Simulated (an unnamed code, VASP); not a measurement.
## One calculation of BN, two programs

```xyz
2
Lattice="0.0000 1.7757 1.8645 1.7757 0.0000 1.8645 1.7757 1.7757 0.0000" Properties=species:S:1:pos:R:3 pbc="T T T"
B     0.0000    0.0000    0.0000
N     2.6635    2.6635    2.7967
```

Alike in both runs: task single point; functional r2SCAN; k mesh 12 × 12 × 12; occupations gaussian, width 0.05 eV; no spin polarisation.

```csv
,VASP,unnamed code
version,VASP 6.6.1,unnamed code
potentials or method,"VASP PAW PBE potentials, release 64 (B_h, N_h)","scalar-relativistic, plane waves, PAW"
plane-wave cutoff (eV),1460,500
valence electrons in the cell,8,8
```

The unnamed code gave:

* gap on the k mesh at the Fermi level (eV): 4.55
* least direct gap on the mesh (eV): 9.31
* pressure (GPa): 0.0
* traceless stress, the component that is largest in VASP (GPa): -22.56

Estimate VASP's values.

gap on the k mesh at the Fermi level (eV): 4.54; least direct gap on the mesh (eV): 9.30; pressure (GPa): -0.4; traceless stress, the component that is largest in VASP (GPa): -22.61.

VASP's potentials were made for PBE, not for r2SCAN.

Cost of the runs:

|  | VASP | unnamed code |
| --- | --- | --- |
| wall time | not given | 1.7 s |
| run on | 1 core | 1 thread |
| processor | Intel Xeon Platinum 8259CL (Skylake/Cascade Lake) | Intel Xeon 6975P-C (Granite Rapids) |
| launch command | `mpirun -np 1 vasp_std > vasp.out` | `dft run input.yaml --threads 1 --pin off --max-ram 2560MiB --backend cpu --events-out ev --progress --plain --runs-dir out` |

Each run was timed once on a host shared with other jobs, which can slow it. A run may also have computed things that aren't shown. The unnamed code was a development build. These times show the scale of the cost.
